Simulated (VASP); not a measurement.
Al2O3:

```xyz
10
Lattice="2.3870 1.3781 4.3379 -2.3870 1.3781 4.3379 0.0000 -2.7562 4.3379" Properties=species:S:1:pos:R:3 pbc="T T T"
Al    0.0000    0.0000    4.5816
Al    0.0000    0.0000    1.9252
Al    0.0000    0.0000    8.4320
Al    0.0000    0.0000   11.0884
O     1.6569    0.1136    7.5913
O     0.7301    1.4917    5.4223
O     0.9268   -1.3781    5.4223
O    -0.9268    1.3781    7.5913
O    -0.7301   -1.4917    7.5913
O    -1.6569   -0.1136    5.4223
```

Base run:

| Item | Value |
| --- | --- |
| Program | VASP 6.6.1 |
| Functional | HSE06 |
| Potentials or basis | VASP PAW PBE potentials, release 64 (Al, O) |
| Cutoff | 520 eV |
| k mesh | 6 × 6 × 6 |
| Occupations | fermi-dirac, width 0.05 eV |
| Spin | no spin polarisation |

Its results: band gap on the k mesh 7.97 eV; pressure -2.8 GPa; largest force 0.022 eV/Å.

Task: The run is repeated on the same cell with these changes: functional from HSE06 to PBE; further incar settings from ALGO = Normal; EDIFF = 1e-06; NBANDS = 35 to ALGO = Normal; EDIFF = 1e-07; NBANDS = 35. What comes out?

Result: Band gap on the k mesh 6.13 eV; pressure 5.4 GPa; largest force 0.059 eV/Å.

Caveats: the PAW data sets were made with another functional, which shifts forces and pressure a little (at least some runs); the cell stands under pressure (at least some runs).

A k mesh can miss the band edges.

Wall-clock times with 10 atoms in the input: PBE single point, 1.8 min on one MPI rank of AMD EPYC 7R13 (Zen 3); HSE06 single point, 47 min on 8 MPI ranks of Intel Xeon 6975P-C (Granite Rapids). Launch command of the longer: `mpirun -np 8 vasp_std > vasp.out`. This isn't a like-for-like benchmark. The hosts were shared, so the times are rough.
